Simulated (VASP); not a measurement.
## InP: single point with r2SCAN

Crystal: InP.

```xyz
2
Lattice="0.0000 2.8356 3.0770 2.8356 0.0000 3.0770 2.8356 2.8356 0.0000" Properties=species:S:1:pos:R:3 pbc="T T T"
In    0.0000    0.0000    0.0000
P     1.4178    1.4178    1.5385
```

This cell differs from its parent crystal: epitaxial xy strain -4.0%.

```
Program             : VASP 6.6.1
Task                : single point
Functional          : r2SCAN
Potentials or basis : VASP PAW PBE potentials, release 64 (In_d, P)
Cutoff              : 520 eV
k mesh              : 8 × 8 × 8
Occupations         : fermi-dirac, width 0.02 eV
Spin                : non-collinear spin, zero start, spin-orbit coupling
Starting moments    : [[0.0, 0.0, 0.0], [0.0, 0.0, 0.0]] μB
```

| Quantity | Value |
| --- | --- |
| Pressure | 2.7 GPa |
| Net moment | 0.00 μB per cell |
| Valence electrons inside the program's atomic spheres | In 11.54; P 2.54 |

Stress tensor (GPa, compression positive):
```
 4.08  0.00  0.00
 0.00  4.08  0.00
 0.00  0.00 -0.17
```

Moments on the atoms (μB; x, y, z):
```
In  0.00 0.00 0.00
P   0.00 0.00 0.00
```

It took 17 min on 1 thread of Intel(R) Xeon(R) Platinum 8488C (Sapphire Rapids), on a shared host, peak memory 0.47 GiB.

Caveat: the cell differs from its parent crystal (epitaxial xy strain -4.0%); the PAW data sets were made with another functional, which shifts forces and pressure a little.
